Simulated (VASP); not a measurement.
A run of VASP 6.6.1:

File INCAR:

```
SYSTEM = PIr
  PREC = Accurate
  ENCUT = 500
  EDIFF = 1E-7
  ISMEAR = 0
  SIGMA = 0.1
  LREAL = .False.
  LASPH = .True.
  NELM = 120
  ALGO = Normal
  ISIF = 3
  LWAVE = .False.
  LCHARG = .False.
  GGA = PE
  IBRION = 2
  NSW = 90
  EDIFFG = -0.04
  GGA_COMPAT = .False.
  NELMIN = 4
```

KPOINTS

```
regular mesh
0
Gamma
  6 6 6
  0 0 0
```

File POSCAR:

```
PIr
1.0
    3.4564224000      0.0000000000      0.0000000000
    0.0000000000      3.4564224000      0.0000000000
    0.0000000000      0.0000000000      3.4564224000
P Ir
1 1
Direct
    0.5000000000      0.5000000000      0.5000000000
    0.0000000000      0.0000000000      0.0000000000
```

Potentials or basis: VASP PAW PBE potentials, release 64 (P, Ir).

The run is started by

```sh
$ cat potpaw_PBE.64/P/POTCAR potpaw_PBE.64/Ir/POTCAR > POTCAR
$ mpirun -np 1 vasp_std > vasp.out
```

Hardware: 1 thread of Intel Xeon 8481C (shared host).

Task: Estimate the wall time of this run.

Result: Wall time 62 s on 1 thread of Intel Xeon 8481C (shared host), peak memory 0.17 GiB. Counts: scf iterations 55, k points 20, ion steps 5.
